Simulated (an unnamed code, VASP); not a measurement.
One calculation of WS2, two programs

File INCAR:

```
  ALGO = Normal
  EDIFF = 1E-6
  ENCUT = 520
  GGA = PE
  ISIF = 2
  ISMEAR = 0
  IVDW = 12
  LASPH = True
  LCHARG = True
  LELF = True
  LREAL = False
  LVHAR = True
  LWAVE = False
  NBANDS = 35
  NELM = 100
  PREC = Accurate
  SIGMA = 0.05
```

Contents of KPOINTS:

```
k-points
0
Gamma
  10 10 3
```

The input POSCAR:

```
WS2
1.0
   -3.1542061832      0.0000000000      0.0000000000
   -1.5771030916     -2.7316226834      0.0000000000
   -3.1543638935     -1.8211728430     12.1399091344
W S
2 4
Direct
    0.1666583333      0.1666583333      0.2500000000
    0.1666416667      0.1666416667      0.7500000000
   -0.0802122900     -0.0802122900      0.6202874207
    0.5864710433      0.5864710433      0.1202874207
   -0.2531710433     -0.2531710433      0.8797125793
    0.4135122900      0.4135122900      0.3797125793
```

Input for the unnamed code:

```yaml
crystal:
  lattice:
    - [-3.1542061832, 0.0, 0.0]
    - [-1.5771030916, -2.7316226834, 0.0]
    - [-3.1543638935, -1.821172843, 12.1399091344]
  atoms:
    - { symbol: W, position: [0.1666583333, 0.1666583333, 0.25] }
    - { symbol: W, position: [0.1666416667, 0.1666416667, 0.75] }
    - { symbol: S, position: [-0.08021229, -0.08021229, 0.6202874207] }
    - { symbol: S, position: [0.5864710433, 0.5864710433, 0.1202874207] }
    - { symbol: S, position: [-0.2531710433, -0.2531710433, 0.8797125793] }
    - { symbol: S, position: [0.41351229, 0.41351229, 0.3797125793] }
basis:
  ecutwfc: 420
kpoints:
  mp_grid: { grid: [10, 10, 3] }
hamiltonian:
  xc: pbe
  dispersion: d3bj
scf:
  occupations: { method: gaussian, width: 0.05 }
output:
  forces: true
  stress: true
  eigenvalues: true
```

Alike in both runs: task single point; functional PBE; dispersion D3(BJ); k mesh 10 × 10 × 3; occupations gaussian, width 0.05 eV; no spin polarisation.

|  | VASP | unnamed code |
| --- | --- | --- |
| version | VASP 6.6.1 | unnamed code |
| potentials or method | VASP PAW PBE potentials, release 64 (W_sv, S) | scalar-relativistic, plane waves, PAW |
| plane-wave cutoff (eV) | 520 | 420 |
| valence electrons in the cell | 52 | 52 |

```tsv
	VASP	unnamed code	unnamed code less VASP
gap on the k mesh at the Fermi level (eV)	0.81	0.79	-0.018
least direct gap on the mesh (eV)	1.99	1.97	-0.014
pressure (GPa)	1.1	1.2	+0.03
traceless stress, the component that is largest in VASP (GPa)	2.33	2.32	-0.011
rms of the force components (eV/Å)	0.200	0.200	+0.0001
```

Atom by atom the forces differ by 0.001 eV/Å (rms over components).

Neither program's run includes spin-orbit coupling.

How long it took:

- unnamed code: 7.6 s of wall time on 2 threads of an Arm Neoverse V2, started by `dft run input.yaml --threads 2 --pin off --max-ram 5120MiB --backend cpu --events-out ev --progress --plain --runs-dir out`.

Each time is that of a single run on a shared host, so it is rough. A time includes anything else that the run computed. The unnamed code was a development build. These times show the scale of the cost.
